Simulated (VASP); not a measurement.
The system is Rh.

```
Rh
1.0
     0.00000    1.87597    1.87597
     1.87597    0.00000    1.87597
     1.87597    1.87597    0.00000
Rh
1
Cartesian
  0.0000 0.0000 0.0000
```

Program: VASP 6.6.1. Alike in all runs: task single point; level PBE; potentials or basis VASP PAW PBE potentials, release 64 (Rh_pv); spin collinear, ferromagnetic start; cell as given; k mesh 22 × 22 × 22; cutoff (eV) 520; smearing gaussian 0.15 eV.

**Question.** Order these runs on this cell by their pressure, lowest first.
A. fixed moment (μB) 0.75
B. fixed moment (μB) 0.5
C. fixed moment (μB) 0.25
D. fixed moment (μB) 1.0

**Answer.** C (19.3 GPa), B (20.9 GPa), A (23.6 GPa), D (26.9 GPa).

Caveats: the cell stands under pressure; the total moment is fixed, so each spin has its own Fermi level and the state may be an excited one.

Timing: 4 timed runs behind this (PBE single point) needed 63 to 74 s of wall time each, on one MPI rank of AMD EPYC 9R45 (Zen 5). Launch command: `mpirun -np 1 vasp_std > vasp.out`. The hosts were shared with other jobs.
